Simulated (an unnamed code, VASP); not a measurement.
**HfC in VASP and in the unnamed code**

```xyz
8
Lattice="3.2891 0.0000 0.0000 -1.6446 2.8484 0.0000 0.0000 0.0000 24.3994" Properties=species:S:1:pos:R:3 pbc="T T T"
Hf    0.0000    1.8990    7.6431
Hf    0.0000    0.0000   10.2447
Hf    1.6446    0.9495   12.8750
Hf    0.0000    1.8990   15.5703
C     1.6446    0.9495    8.7909
C     0.0000    1.8990   11.5450
C     0.0000    0.0000   14.2215
C     1.6446    0.9495   16.7071
```

Alike in both runs: functional PBE; k mesh 12 × 12 × 1; occupations gaussian, width 0.1 eV; no spin polarisation.

The unnamed code relaxed the structure, and its values are those at the end. VASP's run is a single point on that final structure, the one shown.

```csv
,VASP,unnamed code
version,VASP 6.6.1,unnamed code
potentials or method,"VASP PAW PBE potentials, release 64 (Hf_pv, C)","scalar-relativistic, plane waves, PAW"
plane-wave cutoff (eV),640,420
valence electrons in the cell,56,120
```

```tsv
	VASP	unnamed code	unnamed code less VASP
gap on the k mesh at the Fermi level (eV)	none	none	-
rms of the force components (eV/Å)	0.019	0.001	-0.0176
```

A gap of «none» marks a metal or a gap that the smearing closes. VASP's potentials hold 56 valence electrons a cell and the unnamed code's 120, so a difference there can come from the potentials and not from the codes. The unnamed code's warnings: eigensolver not converged, forces off the residual converged image, xc potential rough in thin density.

Spin-orbit coupling is off throughout.

Run times:

|  | VASP | unnamed code |
| --- | --- | --- |
| wall time | not given | 126 s |
| run on | 4 cores (one MPI rank each) | 2 threads |
| processor | Intel Xeon 6975P-C (Granite Rapids) | Arm Neoverse V1 |
| launch command | `mpirun -np 4 vasp_std > vasp.out` | `dft run input.yaml --threads 2 --pin off --max-ram 5632MiB --backend cpu --events-out ev --progress --plain --runs-dir out` |

Each time is that of a single run on a shared host, so it is rough. The unnamed code's time covers its whole relaxation, of 5 steps. The unnamed code was a development build.
